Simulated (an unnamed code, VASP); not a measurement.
**One calculation of SnO, two programs**

INCAR

```
  ALGO = Normal
  EDIFF = 1E-7
  ENCUT = 520
  GGA = PS
  ISIF = 2
  ISMEAR = 0
  LASPH = T
  LCHARG = F
  LREAL = F
  LWAVE = F
  NBANDS = 28
  NELM = 100
  PREC = Accurate
  SIGMA = 0.15
```

KPOINTS

```
k-points
0
Gamma
  12 12 10
```

File POSCAR:

```
SnO
1.0
    3.8053768948      0.0000000000      0.0000000000
    0.0000000000      3.8053768948      0.0000000000
    0.0000000000      0.0000000000      4.7531851815
Sn O
2 2
Direct
   -0.0020429989      0.5009398760      0.2400038750
    0.4977082560     -0.0053982750      0.7595618835
    0.0006366959      0.0038724503     -0.0089581282
    0.5036980470      0.5005859487      0.0093923697
```

Input for the unnamed code:

```yaml
crystal:
  lattice:
    - [3.8053768948, 0.0, 0.0]
    - [0.0, 3.8053768948, 0.0]
    - [0.0, 0.0, 4.7531851815]
  atoms:
    - { symbol: Sn, position: [-0.0020429989, 0.500939876, 0.240003875] }
    - { symbol: Sn, position: [0.497708256, -0.005398275, 0.7595618835] }
    - { symbol: O, position: [0.0006366959, 0.0038724503, -0.0089581282] }
    - { symbol: O, position: [0.503698047, 0.5005859487, 0.0093923697] }
basis:
  ecutwfc: 420
kpoints:
  mp_grid: { grid: [12, 12, 10] }
hamiltonian:
  xc: pbesol
scf:
  occupations: { method: gaussian, width: 0.15 }
output:
  forces: true
  stress: true
  eigenvalues: true
```

Change from the starting cell: all atoms moved at random (sigma 0.03 Å a component).

Alike in both runs: task single point; functional PBEsol; k mesh 12 × 12 × 10; occupations gaussian, width 0.15 eV; no spin polarisation.

|  | VASP | unnamed code |
| --- | --- | --- |
| version | VASP 6.6.1 | unnamed code |
| potentials or method | VASP PAW PBE potentials, release 64 (Sn_d, O) | scalar-relativistic, plane waves, PAW |
| plane-wave cutoff (eV) | 520 | 420 |
| valence electrons in the cell | 40 | 40 |

VASP gave:

| Property | Result |
| --- | --- |
| gap on the k mesh at the Fermi level (eV) | none |
| pressure (GPa) | 1.0 |
| traceless stress, the component that is largest in VASP (GPa) | -1.55 |
| rms of the force components (eV/Å) | 0.197 |

Question: Which values does the unnamed code return?

Answer: gap on the k mesh at the Fermi level (eV): none; pressure (GPa): 0.8; traceless stress, the component that is largest in VASP (GPa): -1.48; rms of the force components (eV/Å): 0.173.

VASP's potentials were made for PBE, not for PBEsol. Atom by atom the forces differ by 0.036 eV/Å (rms over components). A gap of «none» marks a metal or a gap that the smearing closes.

Time and hardware:

|  | unnamed code | VASP |
| --- | --- | --- |
| wall time | 30 s | not given |
| run on | 2 threads | 1 core |
| processor | Intel Xeon 6975P-C (Granite Rapids) | AMD EPYC 9R45 (Zen 5) |
| launch command | `dft run input.yaml --threads 2 --pin off --max-ram 5120MiB --backend cpu --events-out ev --progress --plain --runs-dir out` | `mpirun -np 1 vasp_std > vasp.out` |

Each time is that of a single run on a host shared with other jobs, which can slow it. A time includes anything else that the run computed. The unnamed code was a development build.
